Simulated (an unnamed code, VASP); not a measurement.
**One calculation of Ga2PN, two programs**

Contents of POSCAR:

```
Ga2PN
1.0
    3.5309103143      0.0000000000      0.0000000000
    0.0000000000      3.5309103143      0.0000000000
    0.0000000000      0.0000000000      4.9571255199
N Ga P
1 2 1
Direct
    0.0000000000      0.0000000000      0.0000000000
    0.0000000000      0.5000000000      0.7927838356
    0.5000000000      0.0000000000      0.2072161644
    0.5000000000      0.5000000000      0.5000000000
```

INCAR.step1

```
PREC = Accurate ; ENCUT = 520
EDIFF = 1E-5 ; ISMEAR = -1
SIGMA = 0.02 ; LREAL = False
LASPH = True ; NELM = 60
ALGO = Normal ; ISIF = 2
LWAVE = True ; NBANDS = 26
GGA = PE ; KPAR = 4
```

INCAR.step2

```
PREC = Accurate ; ENCUT = 520
EDIFF = 1E-7 ; ISMEAR = -1
SIGMA = 0.02 ; LREAL = False
LASPH = True ; NELM = 60
ALGO = Normal ; ISIF = 2
LWAVE = False ; LCHARG = True
GGA = PE ; LHFCALC = True
HFSCREEN = 0.2079 ; PRECFOCK = Normal
LVHAR = True ; NBANDS = 26
ISTART = 1 ; KPAR = 4
```

The input KPOINTS:

```
regular mesh
0
Gamma
  6 6 4
```

Input for the unnamed code:

```yaml
crystal:
  lattice:
    - [3.5309103143, 0.0, 0.0]
    - [0.0, 3.5309103143, 0.0]
    - [0.0, 0.0, 4.9571255199]
  atoms:
    - { symbol: "N", position: [0.0, 0.0, 0.0] }
    - { symbol: Ga, position: [0.0, 0.5, 0.7927838356] }
    - { symbol: P, position: [0.5, 0.5, 0.5] }
    - { symbol: Ga, position: [0.5, 0.0, 0.2072161644] }
kpoints:
  mp_grid: { grid: [6, 6, 4] }
  band_path:
    path:
      - [0.0, 0.0, 0.0]
      - [0.0, 0.5, 0.0]
      - [0.5, 0.5, 0.0]
      - [0.0, 0.0, 0.5]
      - [0.0, 0.5, 0.5]
      - [0.5, 0.5, 0.5]
      - [0.0, 0.0, 0.05]
    npoints: 1
hamiltonian:
  xc: hse06
scf:
  occupations: { method: fermi_dirac, width: 0.02 }
  n_extra_bands: 5
output:
  forces: true
  stress: true
  eigenvalues: true
```

Alike in both runs: task single point; functional HSE06; k mesh 6 × 6 × 4; occupations fermi-dirac, width 0.02 eV; no spin polarisation.

```csv
,VASP,unnamed code
version,VASP 6.6.1,unnamed code
potentials or method,"VASP PAW PBE potentials, release 64 (N, Ga_d, P)","plane waves, PAW"
plane-wave cutoff (eV),520,420
valence electrons in the cell,36,36
```

The unnamed code gave:

| Property | Result |
| --- | --- |
| pressure (GPa) | 0.3 |
| rms of the force components (eV/Å) | 0.029 |

Problem. Which values does VASP return?

Solution. Pressure (GPa): 0.2; rms of the force components (eV/Å): 0.007.

The unnamed code's warnings: stress exchange threshold loose, stress scf threshold loose.
